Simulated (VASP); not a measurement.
# GaSbH2 in VASP: notebook

The runs below take GaSbH2 through single point, with PBE+D3(BJ).

Everything below comes from runs of VASP 6.6.1. Logs are shortened: lines on timing, memory, paths and dates and some standing lists are left out, and cuts for length are marked.

### Step 1. The cell of the first run

The cell holds a slab with vacuum, 4 atoms: a = 4.349 Å, b = 4.349 Å, c = 18.705 Å, α = 90.00°, β = 90.00°, γ = 120.00°.

### Step 2. Single point, PBE+D3(BJ)

INCAR reads:

```
SYSTEM = GaSbH2
PREC     = Accurate       ! precision mode
ENCUT    = 400            ! plane-wave cutoff, eV
EDIFF    = 1E-6           ! SCF threshold, eV
ISMEAR   = 0              ! smearing method
SIGMA    = 0.05           ! smearing width, eV
LREAL    = .False.        ! projectors in reciprocal space
LASPH    = .True.         ! aspherical terms in the spheres
NELM     = 120            ! most SCF steps
ALGO     = Normal         ! electronic algorithm
ISIF     = 2              ! what is computed and relaxed
LWAVE    = .False.        ! write WAVECAR
LCHARG   = .True.         ! write CHGCAR
LDIPOL   = .True.       
IDIPOL   = 3            
DIPOL    = 0.5 0.5 0.271
GGA      = PE             ! functional
IVDW     = 12             ! dispersion correction
LELF     = .True.         ! ELF
LVHAR    = .True.       
LVACPOTAV= .True.       
NBANDS   = 18             ! bands
GGA_COMPAT= .False.      
NELMDL   = -8
```

KPOINTS reads:

```
Automatic mesh
0
Gamma
  6 6 1
  0 0 0
```

POSCAR reads:

```
GaSbH2
1.0
    4.3491655207      0.0000000000      0.0000000000
   -2.1745827604      3.7664878262      0.0000000000
    0.0000000000      0.0000000000     18.7051453226
Ga Sb H
1 1 2
Direct
    0.3333333333      0.6666666667      0.2515428371
    0.6666666667      0.3333333333      0.2138449037
    0.1928852643      0.5964434013      0.3098155733
   -0.1928852643      0.4035565987      0.3098155733
```

Potentials or basis: VASP PAW PBE potentials, release 64 (Ga_d, Sb, H).

On the command line:

```bash
$ cat potpaw_PBE.64/Ga_d/POTCAR potpaw_PBE.64/Sb/POTCAR potpaw_PBE.64/H/POTCAR > POTCAR
$ mpirun -np 1 vasp_std > vasp.out
```

OUTCAR:

```text
SYSTEM = GaSbH2
   PREC = Accurate
   ENCUT = 400
   EDIFF = 1E-6
   ISMEAR = 0
   LREAL = .False.
   LASPH = .True.
   NELM = 120
   ISIF = 2
   GGA = PE
   IVDW = 12
   NELMDL = -8
 IVDW          = 12

 ion  position               nearest neighbor table
   1  0.333  0.667  0.252-   3 1.21   2 2.61   2 2.61   2 2.61
   2  0.667  0.333  0.214-   4 1.87   1 2.61   1 2.61   1 2.61
   3  0.193  0.596  0.310-   1 1.21
   4  0.807  0.404  0.310-   2 1.87

  LATTYP: Found a hexagonal cell.
 ALAT       =     4.3491655207
 C/A-ratio  =     4.3008584598

  Lattice vectors:

 A1 = (   4.3491655207,   0.0000000000,   0.0000000000)
 A2 = (  -2.1745827604,   3.7664878262,   0.0000000000)
 A3 = (   0.0000000000,   0.0000000000,  18.7051453226)

Analysis of symmetry for initial positions (statically):
=====================================================================
 Subroutine PRICEL returns:
 Original cell was already a primitive cell.

 Routine SETGRP: Setting up the symmetry group for a
 hexagonal supercell.

 Subroutine GETGRP returns: Found  2 space group operations
 (whereof  2 operations were pure point group operations)
 out of a pool of 24 trial point group operations.

The static configuration has the point symmetry C_1h.

Analysis of symmetry for dynamics (positions and initial velocities):
=====================================================================
 Subroutine PRICEL returns:
 Original cell was already a primitive cell.

 Routine SETGRP: Setting up the symmetry group for a
 hexagonal supercell.

 Subroutine GETGRP returns: Found  2 space group operations
 (whereof  2 operations were pure point group operations)
 out of a pool of 24 trial point group operations.

The dynamic configuration has the point symmetry C_1h.

 Subroutine INISYM returns: Found  2 space group operations
 (whereof  2 operations are pure point group operations),
 and found     1 'primitive' translations

----------------------------------------------------------------------------------------

                                     Primitive cell

  volume of cell :     306.4105

  direct lattice vectors                    reciprocal lattice vectors
     4.349165521  0.000000000  0.000000000     0.229929166  0.132749666  0.000000000
    -2.174582760  3.766487826  0.000000000     0.000000000  0.265499332  0.000000000
     0.000000000  0.000000000 18.705145323     0.000000000  0.000000000  0.053461226

  length of vectors
     4.349165521  4.349165521 18.705145323     0.265499332  0.265499332  0.053461226

  position of ions in fractional coordinates (direct lattice)
     0.333333333  0.666666667  0.251542837
[... 77 lines left out ...]
   ISYM   =      2    0-nonsym 1-usesym 2-fastsym
   POTIM  = 0.5000    time-step for ionic-motion
   TEBEG  =    0.0;   TEEND  =   0.0 temperature during run
   PSTRESS=    0.0 pullay stress
   NELECT =      20.0000    total number of electrons
   NUPDOWN=      -1.0000    fix difference up-down
   EMIN   =  10.00;   EMAX   =-10.00  energy-range for DOS
   EFERMI =   0.00;   METHOD = LEGACY
   ISMEAR =     0;   SIGMA  =   0.05  broadening in eV -4-tet -1-fermi 0-gaus
   EFERMI_NEDOS =   21; number of points for ismear=-14 and -15
   IALGO  =     38    algorithm
   IMIX   =      4    mixing-type and parameters
     AMIX     =   0.40;   BMIX     =  1.00
     AMIX_MAG =   1.60;   BMIX_MAG =  1.00
  volume/ion in A,a.u.               =      76.60       516.94
  Fermi-wavevector in a.u.,A,eV,Ry     =   0.659149  1.245611  5.911425  0.434477
  Thomas-Fermi vector in A             =   1.731194
   LORBIT       =      0    0 simple, 1 ext, 2 COOP (PROOUT), +10 PAW based schemes
   GGA     = PE    functional components
   LHFCALC =     F    Hartree Fock is set to
   AEXX    =    0.0000 exact exchange contribution
   IVDW    =    12    specifies the selected vdW correction
   LEPSILON=     F    determine dielectric tensor
   LRPA    =     F    only Hartree local field effects (RPA)
 non-spin polarized calculation
 Gauss-broadening in eV      SIGMA  =   0.05
  energy-cutoff  :      400.00
  volume of cell :      306.41
 maximum number of plane-waves:      5595
   NGX = 15   NGY = 15   NGZ = 61

 number of electron      19.9999994 magnetization

 dipolmoment           0.000000      0.000000      0.043247 electrons x Angstroem

 Free energy of the ion-electron system (eV)
  ---------------------------------------------------
  ext. energy  EPLUGINS =         0.00000000
  ---------------------------------------------------
  free energy    TOTEN  =       -10.42576218 eV

  energy without entropy =      -10.42576218  energy(sigma->0) =      -10.42576218

 E-fermi :  -2.6695     XC(G=0):  -2.4939

 val. band max:       -2.9176257129   @ k =   0.1667   0.0000   0.0000
 cond. band min:      -1.6712514550   @ k =   0.0000   0.0000   0.0000
 fundamental gap:      1.2463742579
 Fermi energy:        -2.6695139970

 k-point     1 :       0.0000    0.0000    0.0000
  band No.  band energies     occupation
      1     -18.0563      2.00000
      2     -17.5685      2.00000
      3     -17.5537      2.00000
      4     -17.4774      2.00000
      5     -17.4245      2.00000
      6     -13.7899      2.00000
[... 250 lines left out ...]
      5     -17.4295      2.00000
      6     -12.0819      2.00000
[... 10 lines left out ...]
     17       4.7152      0.00000
     18       4.7781      0.00000

------------------------ aborting loop because EDIFF is reached ----------------------------------------

 Edisp (eV)   -0.39614

 E8    (eV) :    -0.1784

  FORCE on cell =-STRESS in cart. coord.  units (eV):
  Direction    XX          YY          ZZ          XY          YZ          ZX
  --------------------------------------------------------------------------------------
  -------------------------------------------------------------------------------------
  Total       6.27147     2.86767     9.33055     2.94778    -2.06214    -3.57176
  in kB      32.79266    14.99464    48.78816    15.41353   -10.78266   -18.67621
  external pressure =       32.19 kB  Pullay stress =        0.00 kB

 VOLUME and BASIS-vectors are now :
 -----------------------------------------------------------------------------
  energy-cutoff  :      400.00
  volume of cell :      306.41
      direct lattice vectors                 reciprocal lattice vectors
     4.349165521  0.000000000  0.000000000     0.229929166  0.132749666  0.000000000
    -2.174582760  3.766487826  0.000000000     0.000000000  0.265499332  0.000000000
     0.000000000  0.000000000 18.705145323     0.000000000  0.000000000  0.053461226

 POSITION                                       TOTAL-FORCE (eV/Angst)
 -----------------------------------------------------------------------------------
     -0.00000      2.51099      4.70515         4.370570      2.523350     -9.018035
      2.17458      1.25550      4.00000        -0.667005     -0.385096      0.185151
     -0.45813      2.24650      5.79515        -2.559024     -1.477453      9.983436
      2.63271      1.51999      5.79515        -1.144541     -0.660801     -1.150552
 -----------------------------------------------------------------------------------
    total drift:                                0.000153     -0.000253      0.000088

  FREE ENERGIE OF THE ION-ELECTRON SYSTEM (eV)
  ---------------------------------------------------
  free  energy   TOTEN  =       -10.8219054267 eV

  energy  without entropy=      -10.8219054267  energy(sigma->0) =      -10.82190543

 vacuum level on the upper side and lower side of the slab         1.986         1.508
```

It took 2 min on 1 thread of Intel Xeon (Emerald Rapids), shared host; peak memory 0.32 GiB.

What came out:

```yaml
Free_energy: -10.8219 eV
Largest_force: 10.412 eV/Å
Band_gap_on_the_k_mesh: 1.25 eV (least direct gap 1.33 eV)
Dispersion_energy_per_atom: -0.099 eV
```

Forces on the atoms (eV/Å):
```
Ga   4.371  2.523 -9.018
Sb  -0.667 -0.385  0.185
H   -2.559 -1.477  9.983
H   -1.145 -0.661 -1.151
```

Levels at points of the mesh, in eV from the valence-band top:
```
           k point  band 7  band 8  band 9  band 10  band 11  band 12  band 13  band 14
(0.00, 0.00, 0.00)   -5.61   -1.94   -0.60    -0.16     1.25     3.34     3.89     4.02
(0.50, 0.00, 0.00)   -7.81   -2.82   -2.13    -1.54     1.78     3.43     5.43     6.46
(0.00, 0.50, 0.00)   -6.83   -3.95   -1.45    -1.38     1.44     3.51     4.84     6.08
```

Caveat: spin-orbit coupling is left out, which moves the levels of the heavy elements.

### Step 3. Single point, PBE+D3(BJ)

INCAR reads:

```
PREC = Accurate
ENCUT = 400
EDIFF = 1E-6
ISMEAR = 0
SIGMA = 0.05
LREAL = F
LASPH = T
NELM = 120
ALGO = Normal
ISIF = 2
LWAVE = F
LCHARG = F
LDIPOL = T
IDIPOL = 3
DIPOL = 0.5 0.5 0.312
GGA = PE
IVDW = 12
NBANDS = 18
GGA_COMPAT = F
NELMDL = -8
```

KPOINTS reads:

```
Automatic mesh
0
Gamma
  6 6 1
```

Edit POSCAR of step 2 so:

```diff
@@ -10,3 +10,3 @@
     0.6666666667      0.3333333333      0.2138449037
-    0.1928852643      0.5964434013      0.3098155733
-   -0.1928852643      0.4035565987      0.3098155733
+    0.0862872827      0.5431439854      0.3905420245
+   -0.0862872827      0.4568560146      0.3905420245
```

Potentials or basis: VASP PAW PBE potentials, release 64 (Ga_d, Sb, H).

On the command line:

```bash
$ cat potpaw_PBE.64/Ga_d/POTCAR potpaw_PBE.64/Sb/POTCAR potpaw_PBE.64/H/POTCAR > POTCAR
$ mpirun -np 1 vasp_std > vasp.out
```

OUTCAR:

```text
PREC = Accurate
   ENCUT = 400
   EDIFF = 1E-6
   ISMEAR = 0
   LREAL = F
   LASPH = T
   NELM = 120
   ISIF = 2
   GGA = PE
   IVDW = 12
   NELMDL = -8
 IVDW          = 12

 ion  position               nearest neighbor table
   1  0.333  0.667  0.252-   2 2.61   2 2.61   2 2.61
   2  0.667  0.333  0.214-   1 2.61   1 2.61   1 2.61
   3  0.086  0.543  0.391-   4 0.65
   4  0.914  0.457  0.391-   3 0.65

  LATTYP: Found a hexagonal cell.
 ALAT       =     4.3491655207
 C/A-ratio  =     4.3008584598

  Lattice vectors:

 A1 = (   4.3491655207,   0.0000000000,   0.0000000000)
 A2 = (  -2.1745827604,   3.7664878262,   0.0000000000)
 A3 = (   0.0000000000,   0.0000000000,  18.7051453226)

Analysis of symmetry for initial positions (statically):
=====================================================================
 Subroutine PRICEL returns:
 Original cell was already a primitive cell.

 Routine SETGRP: Setting up the symmetry group for a
 hexagonal supercell.

 Subroutine GETGRP returns: Found  2 space group operations
 (whereof  2 operations were pure point group operations)
 out of a pool of 24 trial point group operations.

The static configuration has the point symmetry C_1h.

Analysis of symmetry for dynamics (positions and initial velocities):
=====================================================================
 Subroutine PRICEL returns:
 Original cell was already a primitive cell.

 Routine SETGRP: Setting up the symmetry group for a
 hexagonal supercell.

 Subroutine GETGRP returns: Found  2 space group operations
 (whereof  2 operations were pure point group operations)
 out of a pool of 24 trial point group operations.

The dynamic configuration has the point symmetry C_1h.

 Subroutine INISYM returns: Found  2 space group operations
 (whereof  2 operations are pure point group operations),
 and found     1 'primitive' translations

[... 112 lines left out ...]
   LHFCALC =     F    Hartree Fock is set to
   AEXX    =    0.0000 exact exchange contribution
   IVDW    =    12    specifies the selected vdW correction
   LEPSILON=     F    determine dielectric tensor
   LRPA    =     F    only Hartree local field effects (RPA)
 non-spin polarized calculation
 Gauss-broadening in eV      SIGMA  =   0.05
  energy-cutoff  :      400.00
  volume of cell :      306.41
 maximum number of plane-waves:      5595
   NGX = 15   NGY = 15   NGZ = 61

 dipolmoment           0.000000      0.000000      0.000021 electrons x Angstroem

 number of electron      19.9999995 magnetization

 dipolmoment           0.000000      0.000000     -0.075655 electrons x Angstroem

 Free energy of the ion-electron system (eV)
  ---------------------------------------------------
  ext. energy  EPLUGINS =         0.00000000
  ---------------------------------------------------
  free energy    TOTEN  =       -13.02143548 eV

  energy without entropy =      -13.02143548  energy(sigma->0) =      -13.02143548

 E-fermi :  -2.6747     XC(G=0):  -2.7399

 val. band max:       -2.9244584974   @ k =   0.0000   0.0000   0.0000
 cond. band min:      -2.0252386741   @ k =   0.0000   0.0000   0.0000
 fundamental gap:      0.8992198232
 Fermi energy:        -2.6746697415

 k-point     1 :       0.0000    0.0000    0.0000
  band No.  band energies     occupation
      1     -17.5213      2.00000
      2     -17.4655      2.00000
      3     -17.4619      2.00000
      4     -17.3964      2.00000
      5     -17.3921      2.00000
      6     -12.8791      2.00000
[... 250 lines left out ...]
      5     -17.3769      2.00000
      6     -11.1033      2.00000
[... 10 lines left out ...]
     17       4.3176      0.00000
     18       4.5534      0.00000

------------------------ aborting loop because EDIFF is reached ----------------------------------------

 vacuum level on the upper side and lower side of the slab       (xc-potential included)        -0.495         0.302

 Edisp (eV)   -0.34882

 E8    (eV) :    -0.1610

  FORCE on cell =-STRESS in cart. coord.  units (eV):
  Direction    XX          YY          ZZ          XY          YZ          ZX
  --------------------------------------------------------------------------------------
  -------------------------------------------------------------------------------------
  Total       2.23672     0.56174     0.60931     1.45058     0.07737     0.13402
  in kB      11.69551     2.93724     3.18597     7.58488     0.40458     0.70076
  external pressure =        5.94 kB  Pullay stress =        0.00 kB

 VOLUME and BASIS-vectors are now :
 -----------------------------------------------------------------------------
  energy-cutoff  :      400.00
  volume of cell :      306.41
      direct lattice vectors                 reciprocal lattice vectors
     4.349165521  0.000000000  0.000000000     0.229929166  0.132749666  0.000000000
    -2.174582760  3.766487826  0.000000000     0.000000000  0.265499332  0.000000000
     0.000000000  0.000000000 18.705145323     0.000000000  0.000000000  0.053461226

 POSITION                                       TOTAL-FORCE (eV/Angst)
 -----------------------------------------------------------------------------------
     -0.00000      2.51099      4.70515         0.055107      0.031816     -0.114619
      2.17458      1.25550      4.00000        -0.083979     -0.048486     -0.151353
     -0.80583      2.04575      7.30515         4.221668      2.437381      0.186185
      2.98042      1.72074      7.30515        -4.192795     -2.420711      0.079788
 -----------------------------------------------------------------------------------
    total drift:                               -0.000191     -0.000113      0.000702

  FREE ENERGIE OF THE ION-ELECTRON SYSTEM (eV)
  ---------------------------------------------------
  free  energy   TOTEN  =       -13.3702536917 eV

  energy  without entropy=      -13.3702536917  energy(sigma->0) =      -13.37025369

 vacuum level on the upper side and lower side of the slab         1.364         2.175
```

stdout:

```text
POSCAR found type information on POSCAR GaSbH
 POSCAR found :  3 types and       4 ions
 scaLAPACK will be used
 LDA part: xc-table for (Slater+PW92), standard interpolation
 POSCAR, INCAR and KPOINTS ok, starting setup
 FFT: planning ... GRIDC
 FFT: planning ... GRID_SOFT
 FFT: planning ... GRID
 WAVECAR not read
 entering main loop
```

Run time: 89 s. Hardware: 1 thread of Intel Xeon 8481C, shared host; peak memory 0.32 GiB.

Results:

```yaml
Free_energy: -13.3703 eV
Largest_force: 4.878 eV/Å
Band_gap_on_the_k_mesh: 0.90 eV
Dispersion_energy_per_atom: -0.087 eV
```

Forces on the atoms (eV/Å):
```
Ga   0.055  0.032 -0.115
Sb  -0.084 -0.048 -0.151
H    4.222  2.437  0.186
H   -4.193 -2.421  0.080
```

Levels at points of the mesh, in eV from the valence-band top:
```tsv
k point	band 6	band 7	band 8	band 9	band 10	band 11	band 12	band 13	band 14	band 15
(0.00, 0.00, 0.00)	-9.95	-6.82	-2.35	0.00	0.00	0.90	3.50	4.06	4.18	4.25
(0.50, 0.00, 0.00)	-8.48	-6.78	-5.61	-1.34	-0.65	1.34	2.28	4.38	6.37	6.67
(0.00, 0.50, 0.00)	-8.50	-6.71	-5.68	-1.34	-0.49	1.19	2.25	4.97	6.03	6.42
```

Caveat: spin-orbit coupling is left out, which moves the levels of the heavy elements.
